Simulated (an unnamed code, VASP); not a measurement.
# InP3: VASP beside the unnamed code

The input POSCAR:

```
InP3
1.0
    3.7245000000      2.1503410800      3.2950000000
   -3.7245000000      2.1503410800      3.2950000000
    0.0000000000     -4.3006821600      3.2950000000
In P
2 6
Direct
    0.2755000000      0.2755000000      0.2755000000
    0.7245000000      0.7245000000      0.7245000000
    0.7963000000      0.2414000000      0.7963000000
    0.7963000000      0.7963000000      0.2414000000
    0.2414000000      0.7963000000      0.7963000000
    0.2037000000      0.7586000000      0.2037000000
    0.7586000000      0.2037000000      0.2037000000
    0.2037000000      0.2037000000      0.7586000000
```

Contents of INCAR.step1:

```
SYSTEM = InP3
PREC = Accurate ; ENCUT = 600
ISMEAR = -1 ; SIGMA = 0.1
LREAL = .False. ; LASPH = .True.
NELM = 100 ; GGA = PE
ALGO = Normal ; EDIFF = 1E-4
LWAVE = .True. ; LCHARG = .False.
KPAR = 4
```

INCAR.step2

```
SYSTEM = InP3
PREC = Accurate ; ENCUT = 600
EDIFF = 1E-6 ; ISMEAR = -1
SIGMA = 0.1 ; LREAL = .False.
LASPH = .True. ; NELM = 100
ALGO = Normal ; ISIF = 3
LWAVE = .False. ; LCHARG = .False.
METAGGA = R2SCAN ; LMIXTAU = .True.
IBRION = 2 ; NSW = 80
EDIFFG = -0.01 ; ISTART = 1
KPAR = 4
```

The input KPOINTS:

```
Automatic mesh
0
Gamma
  6 6 6
  0 0 0
```

Input for the unnamed code:

```yaml
crystal:
  lattice:
    - [3.7245, 2.15034108, 3.295]
    - [-3.7245, 2.15034108, 3.295]
    - [0.0, -4.30068216, 3.295]
  atoms:
    - { symbol: In, position: [0.2755, 0.2755, 0.2755] }
    - { symbol: In, position: [0.7245, 0.7245, 0.7245] }
    - { symbol: P, position: [0.7963, 0.2414, 0.7963] }
    - { symbol: P, position: [0.7963, 0.7963, 0.2414] }
    - { symbol: P, position: [0.2414, 0.7963, 0.7963] }
    - { symbol: P, position: [0.2037, 0.7586, 0.2037] }
    - { symbol: P, position: [0.7586, 0.2037, 0.2037] }
    - { symbol: P, position: [0.2037, 0.2037, 0.7586] }
  symmetry: { tolerance: 0.0003 }
hamiltonian:
  xc: r2scan
  pseudopotentials: { kind: paw, paw: { folder: soft_1 } }
basis:
  ecutwfc: 500
magnetization:
  spin_polarized: false
scf:
  occupations: { method: fermi_dirac, width: 0.1 }
kpoints:
  mp_grid: { grid: [6, 6, 6], shift: [0, 0, 0] }
output:
  forces: true
  stress: true
  eigenvalues: true
relax:
  max_steps: 60
  cell: {}
```

Alike in both runs: task relaxation of cell and atoms; functional r2SCAN; k mesh 6 × 6 × 6; occupations fermi-dirac, width 0.1 eV; no spin polarisation.

|  | VASP | unnamed code |
| --- | --- | --- |
| version | VASP 6.6.1 | unnamed code |
| potentials or method | VASP PAW PBE potentials, release 64 (In_d, P) | PAW plane waves |
| plane-wave cutoff (eV) | 600 | 500 |
| valence electrons in the cell | 56 | 56 |

```tsv
	VASP	unnamed code	unnamed code less VASP
gap on the k mesh at the Fermi level, each at its own relaxed structure (eV)	none	none	-
relaxed volume (Å³/atom)	20.40	20.43	+0.028
relaxed length of the cell vector where the two differ most in proportion (Å)	5.477	5.479	+0.0023
```

VASP's potentials were made for PBE, not for r2SCAN. A gap of «none» marks a metal or a gap that the smearing closes.

Cost of the runs:

|  | VASP | unnamed code |
| --- | --- | --- |
| wall time | not given | 42 s |
| run on | 4 cores (one MPI rank each) | 2 threads |
| processor | virtual AMD Turin | Intel Xeon Platinum 8375C (Ice Lake) |
| launch command | `mpirun -np 4 vasp_std > vasp.out` | `dft run input.yaml --threads 2 --pin off --max-ram 5632MiB --backend cpu --events-out ev --progress --plain --runs-dir out` |

Each time is that of a single run on a shared host, so it is rough. The unnamed code's time covers its whole relaxation, of 5 steps. The unnamed code was a development build.
